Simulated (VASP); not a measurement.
# InH2F3 (R-3m) in VASP: further runs, part 2 of 2

VASP 6.6.1. Earlier steps stand in the parts before.

## (5) Single point, PBE

This run uses another cell than the first one, of 11.48 Å³/atom.

Input file INCAR:

```
PREC = Accurate
ENCUT = 600
EDIFF = 1E-6
ISMEAR = 0
SIGMA = 0.1
LREAL = F
LASPH = T
NELM = 120
ALGO = Normal
ISIF = 2
LWAVE = F
LCHARG = F
GGA = PE
NBANDS = 27
GGA_COMPAT = F
```

Input file KPOINTS:

```
regular mesh
0
Gamma
  6 6 6
```

Input file POSCAR:

```
InH2F3
1.0
    2.7035895168      1.5609181353      2.7211203969
   -2.7035895168      1.5609181353      2.7211203969
    0.0000000000     -3.1218362706      2.7211203969
In H F
1 2 3
Direct
    0.5000000000      0.5000000000      0.5000000000
    0.0457352577      0.0457352577      0.0457352577
    0.9542647423      0.9542647423      0.9542647423
    0.5000000000      0.0000000000      0.5000000000
    0.0000000000      0.5000000000      0.5000000000
    0.5000000000      0.5000000000      0.0000000000
```

Potentials or basis: VASP PAW PBE potentials, release 64 (In_d, H, F).

The run is started by

```console
$ cat potpaw_PBE.64/In_d/POTCAR potpaw_PBE.64/H/POTCAR potpaw_PBE.64/F/POTCAR > POTCAR
$ mpirun -np 1 vasp_std > vasp.out
```

OUTCAR:

```text
PREC = Accurate
   ENCUT = 600
   EDIFF = 1E-6
   ISMEAR = 0
   LREAL = F
   LASPH = T
   NELM = 120
   ISIF = 2
   GGA = PE

 ion  position               nearest neighbor table
   1  0.500  0.500  0.500-   6 2.07   6 2.07   4 2.07   5 2.07   4 2.07   5 2.07
   2  0.046  0.046  0.046-   3 0.75
   3  0.954  0.954  0.954-   2 0.75
   4  0.500  0.000  0.500-   1 2.07   1 2.07
   5  0.000  0.500  0.500-   1 2.07   1 2.07
   6  0.500  0.500  0.000-   1 2.07   1 2.07

  LATTYP: Found a trigonal (rhomboedric) cell.
 ALAT       =     4.1412990613
 COS(alpha) =     0.1476100602

  Lattice vectors:

 A1 = (   2.7035895168,   1.5609181353,   2.7211203969)
 A2 = (  -2.7035895168,   1.5609181353,   2.7211203969)
 A3 = (   0.0000000000,  -3.1218362706,   2.7211203969)

Analysis of symmetry for initial positions (statically):
=====================================================================
 Subroutine PRICEL returns:
 Original cell was already a primitive cell.

 Routine SETGRP: Setting up the symmetry group for a
 trigonal (rhombohedral) supercell.

 Subroutine GETGRP returns: Found 12 space group operations
 (whereof 12 operations were pure point group operations)
 out of a pool of 12 trial point group operations.

The static configuration has the point symmetry D_3d.

Analysis of symmetry for dynamics (positions and initial velocities):
=====================================================================
 Subroutine PRICEL returns:
 Original cell was already a primitive cell.

 Routine SETGRP: Setting up the symmetry group for a
 trigonal (rhombohedral) supercell.

 Subroutine GETGRP returns: Found 12 space group operations
 (whereof 12 operations were pure point group operations)
 out of a pool of 12 trial point group operations.

The dynamic configuration has the point symmetry D_3d.

 Subroutine INISYM returns: Found 12 space group operations
[... 126 lines left out ...]
  volume/ion in A,a.u.               =      11.48        77.49
  Fermi-wavevector in a.u.,A,eV,Ry     =   1.318568  2.491731 23.655365  1.738620
  Thomas-Fermi vector in A             =   2.448528
   LORBIT       =      0    0 simple, 1 ext, 2 COOP (PROOUT), +10 PAW based schemes
   GGA     = PE    functional components
   LHFCALC =     F    Hartree Fock is set to
   AEXX    =    0.0000 exact exchange contribution
   IVDW    =     0    specifies the selected vdW correction
   LEPSILON=     F    determine dielectric tensor
   LRPA    =     F    only Hartree local field effects (RPA)
 non-spin polarized calculation
 Gauss-broadening in eV      SIGMA  =   0.10
  energy-cutoff  :      600.00
  volume of cell :       68.90
 maximum number of plane-waves:      2333
 NGX is ok and might be reduce to    36

 number of electron      35.9999970 magnetization

 Free energy of the ion-electron system (eV)
  ---------------------------------------------------
  ext. energy  EPLUGINS =         0.00000000
  ---------------------------------------------------
  free energy    TOTEN  =       -24.26337062 eV

  energy without entropy =      -24.26337062  energy(sigma->0) =      -24.26337062

 E-fermi :  -0.9653     XC(G=0):  -9.0617

 val. band max:       -1.4086189307   @ k =   0.5000   0.5000   0.5000
 cond. band min:       2.6361402338   @ k =   0.0000   0.0000   0.0000
 fundamental gap:      4.0447591644
 Fermi energy:        -0.9653332121

 k-point     1 :       0.0000    0.0000    0.0000
  band No.  band energies     occupation
      1     -22.0426      2.00000
      2     -21.5446      2.00000
      3     -21.5446      2.00000
      4     -12.2345      2.00000
      5     -12.2345      2.00000
      6     -12.1265      2.00000
[... 709 lines left out ...]
     26      14.5434      0.00000
     27      17.0525      0.00000

 [... further k-points ...]

------------------------ aborting loop because EDIFF is reached ----------------------------------------

  FORCE on cell =-STRESS in cart. coord.  units (eV):
  Direction    XX          YY          ZZ          XY          YZ          ZX
  --------------------------------------------------------------------------------------
  -------------------------------------------------------------------------------------
  Total        3.9072021      3.9072021      0.1793108      0.0000000     -0.0000000      0.0000000
  in kB       90.8566175     90.8566175      4.1696263      0.0000000     -0.0000000      0.0000000
  external PRESSURE =      61.9609538 kB  Pullay stress =       0.0000000 kB

 VOLUME and BASIS-vectors are now :
 -----------------------------------------------------------------------------
  energy-cutoff  :      600.00
  volume of cell :       68.90
      direct lattice vectors                 reciprocal lattice vectors
     2.703589517  1.560918135  2.721120397     0.184939317  0.106774765  0.122498561
    -2.703589517  1.560918135  2.721120397    -0.184939317  0.106774765  0.122498561
     0.000000000 -3.121836271  2.721120397     0.000000000 -0.213549529  0.122498561

 POSITION                                       TOTAL-FORCE (eV/Angst)
 -----------------------------------------------------------------------------------
      0.00000      0.00000      4.08168         0.000000     -0.000000     -0.000000
      0.00000      0.00000      0.37335        -0.000000     -0.000000     -0.053151
      0.00000      0.00000      7.79001        -0.000000      0.000000      0.053151
      1.35179     -0.78046      2.72112         0.000000      0.000000      0.000000
     -1.35179     -0.78046      2.72112        -0.000000     -0.000000     -0.000000
      0.00000      1.56092      2.72112        -0.000000     -0.000000     -0.000000
 -----------------------------------------------------------------------------------
    total drift:                               -0.000000     -0.000000      0.000000

  FREE ENERGIE OF THE ION-ELECTRON SYSTEM (eV)
  ---------------------------------------------------
  free  energy   TOTEN  =       -24.2633706224 eV

  energy  without entropy=      -24.2633706224  energy(sigma->0) =      -24.26337062
```

Run time: 44 s. Hardware: 1 thread of Intel Xeon 8481C, shared host; peak memory 0.24 GiB.

What came out:

- Free energy: -24.2634 eV
- Pressure: 6.2 GPa
- Largest force: 0.053 eV/Å
- Band gap on the k mesh: 4.04 eV (least direct gap 4.40 eV)

Forces on the atoms (eV/Å):
```
In   0.000  0.000  0.000
H    0.000  0.000 -0.053
H    0.000  0.000  0.053
F    0.000  0.000  0.000
F    0.000  0.000  0.000
F    0.000  0.000  0.000
```

Levels at points of the mesh, in eV from the valence-band top:
```
           k point  band 14  band 15  band 16  band 17  band 18  band 19  band 20  band 21  band 22  band 23
(0.00, 0.00, 0.00)    -1.16    -1.16    -0.38    -0.38    -0.35     4.04    11.91    13.00    13.00    13.48
(0.50, 0.00, 0.00)    -0.83    -0.82    -0.80    -0.37    -0.26     6.14    10.50    10.97    12.81    13.82
(0.50, 0.50, 0.00)    -1.00    -0.70    -0.45    -0.30    -0.03     8.20     8.88     9.79    12.71    14.37
(0.50, 0.50, 0.50)    -0.48    -0.48    -0.11     0.00     0.00     9.15    10.10    10.10    11.22    11.66
```

Caveat: the stress differs along the axes, from 0 to 9 GPa; spin-orbit coupling is left out, which moves the levels of the heavy elements. A k mesh can miss the band edges.

## (6) The runs side by side

| cell | smearing | gap on the mesh (eV) | pressure (GPa) | largest force (eV/Å) |
| --- | --- | --- | --- | --- |
| a = 4.210 Å, angles 89.4°, 6 atoms, atomic positions A | gaussian 0.02 eV | 3.81 | 0.1 | 0.02 |
| a = 4.124 Å, angles 89.3°, 6 atoms, atomic positions B | gaussian 0.02 eV | 4.47 | 6.2 | 0.02 |
| a = 4.080 Å, angles 89.2°, 6 atoms, atomic positions C | gaussian 0.02 eV | 4.78 | 10.1 | 0.02 |
| a = 4.141 Å, angles 81.5°, 6 atoms, atomic positions D | gaussian 0.1 eV | 4.04 | 6.2 | 0.05 |

Alike in all rows: task single point; level PBE; potentials or basis VASP PAW PBE potentials, release 64 (In_d, H, F); no spin polarisation; k mesh 6 × 6 × 6; cutoff (eV) 600.

Caveats: spin-orbit coupling is left out, which moves the levels of the heavy elements; the cell stands under pressure (at least some runs); the stress differs along the axes, from 0 to 9 GPa (at least some runs).

Absolute energies hang on the potentials; compare differences alone.
